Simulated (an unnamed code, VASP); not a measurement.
# MgTl2O2: VASP beside the unnamed code

```
Mg Tl O
1.0
     3.89802    0.00000    0.00000
    -1.94901    3.37578    0.00000
     0.00000    0.00000    7.23585
Mg Tl O
1 2 2
Direct
  0.00000 0.00000 0.00000
  0.33333 0.66667 0.70484
  0.66667 0.33333 0.29516
  0.33333 0.66667 0.38254
  0.66667 0.33333 0.61746
```

Alike in both runs: functional PBE; k mesh 12 × 12 × 6; occupations gaussian, width 0.02 eV; no spin polarisation.

The unnamed code relaxed the structure, and its values are those at the end. VASP's run is a single point on that final structure, the one shown.

|  | VASP | unnamed code |
| --- | --- | --- |
| version | VASP 6.6.1 | unnamed code |
| potentials or method | VASP PAW PBE potentials, release 64 (Mg, Tl_d, O) | scalar-relativistic, plane waves, PAW |
| plane-wave cutoff (eV) | 520 | 420 |
| valence electrons in the cell | 40 | 48 |

```tsv
	VASP	unnamed code	unnamed code less VASP
gap on the k mesh at the Fermi level (eV)	0.27	0.28	+0.004
least direct gap on the mesh (eV)	0.57	0.57	+0.005
pressure (GPa)	0.0	0.0	+0.02
rms of the force components (eV/Å)	0.014	0.001	-0.0124
```

VASP's potentials hold 40 valence electrons a cell and the unnamed code's 48, so a difference there can come from the potentials and not from the codes.

Neither program's run includes spin-orbit coupling.

Run times:

- unnamed code: 66 s of wall time on 1 thread of an Arm Neoverse V1, started by `dft run input.yaml --threads 1 --pin off --max-ram 2560MiB --backend cpu --events-out ev --progress --plain --runs-dir out`.

Each time is that of a single run on a shared host, so it is rough. The unnamed code's time covers its whole relaxation, of 4 steps. The unnamed code was a development build. These times show the scale of the cost.
